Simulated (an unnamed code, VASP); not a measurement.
One calculation of SnGe5, two programs

INCAR

```
PREC     = Accurate       # precision mode
ENCUT    = 600            # plane-wave cutoff, eV
EDIFF    = 1E-7           # SCF threshold, eV
ISMEAR   = 0              # smearing method
SIGMA    = 0.1            # smearing width, eV
LREAL    = F              # projectors in reciprocal space
LASPH    = T              # aspherical terms in the spheres
NELM     = 60             # most SCF steps
ALGO     = Normal         # electronic algorithm
ISIF     = 3              # what is computed and relaxed
LWAVE    = F              # write WAVECAR
LCHARG   = F              # write CHGCAR
GGA      = PE             # functional
IBRION   = 2              # ionic algorithm
NSW      = 100            # ionic steps
EDIFFG   = -0.01          # ionic threshold
```

The input KPOINTS:

```
regular mesh
0
Gamma
  12 12 4
```

POSCAR

```
SnGe5
1.0
    3.3813811921      0.0000000000      0.0000000000
    0.0000000000      3.3813811921      0.0000000000
    0.0000000000      0.0000000000     10.8486755900
Sn Ge
1 5
Direct
    0.5000000000      0.5000000000      0.5000000000
    0.0000000000      0.0000000000      0.6926457369
    0.5000000000      0.5000000000      0.8378409265
    0.0000000000      0.0000000000      0.0000000000
    0.5000000000      0.5000000000      0.1621590735
    0.0000000000      0.0000000000      0.3073542631
```

Input for the unnamed code:

```yaml
crystal:
  lattice:
    - [3.3813811921, 0.0, 0.0]
    - [0.0, 3.3813811921, 0.0]
    - [0.0, 0.0, 10.84867559]
  atoms:
    - { symbol: Sn, position: [0.5, 0.5, 0.5] }
    - { symbol: Ge, position: [0.0, 0.0, 0.6926457369] }
    - { symbol: Ge, position: [0.5, 0.5, 0.8378409265] }
    - { symbol: Ge, position: [0.0, 0.0, 0.0] }
    - { symbol: Ge, position: [0.5, 0.5, 0.1621590735] }
    - { symbol: Ge, position: [0.0, 0.0, 0.3073542631] }
basis:
  ecutwfc: 420
kpoints:
  mp_grid: { grid: [12, 12, 4] }
hamiltonian:
  xc: pbe
scf:
  occupations: { method: gaussian, width: 0.1 }
output:
  forces: true
  stress: true
  eigenvalues: true
relax:
  adjacent_minimum: "off"
  f_tol: 0.01
  max_steps: 80
  cell: { stress_tol: 0.05 }
```

Alike in both runs: task relaxation of cell and atoms; functional PBE; k mesh 12 × 12 × 4; occupations gaussian, width 0.1 eV; no spin polarisation.

|  | VASP | unnamed code |
| --- | --- | --- |
| version | VASP 6.6.1 | unnamed code |
| potentials or method | VASP PAW PBE potentials, release 64 (Sn_d, Ge_d) | scalar-relativistic, plane waves, PAW |
| plane-wave cutoff (eV) | 600 | 420 |
| valence electrons in the cell | 84 | 84 |

VASP gave:

| Quantity | Value |
| --- | --- |
| gap on the k mesh at the Fermi level, each at its own relaxed structure (eV) | none |
| relaxed volume (Å³/atom) | 20.59 |
| relaxed length of the cell vector where the two differ most in proportion (Å) | 10.719 |

Task: Estimate the unnamed code's values.

Result: gap on the k mesh at the Fermi level, each at its own relaxed structure (eV): none; relaxed volume (Å³/atom): 20.58; relaxed length of the cell vector where the two differ most in proportion (Å): 10.672.

A gap of «none» marks a metal or a gap that the smearing closes.

Run times:

- unnamed code: 81 s of wall time on 1 thread of an Intel Xeon 6975P-C (Granite Rapids), started by `dft run input.yaml --threads 1 --pin off --max-ram 2560MiB --backend cpu --events-out ev --progress --plain --runs-dir out`.

Each time is that of a single run on a host shared with other jobs, which can slow it. The unnamed code's time covers its whole relaxation, of 5 steps. The unnamed code was a development build. These times show the scale of the cost.
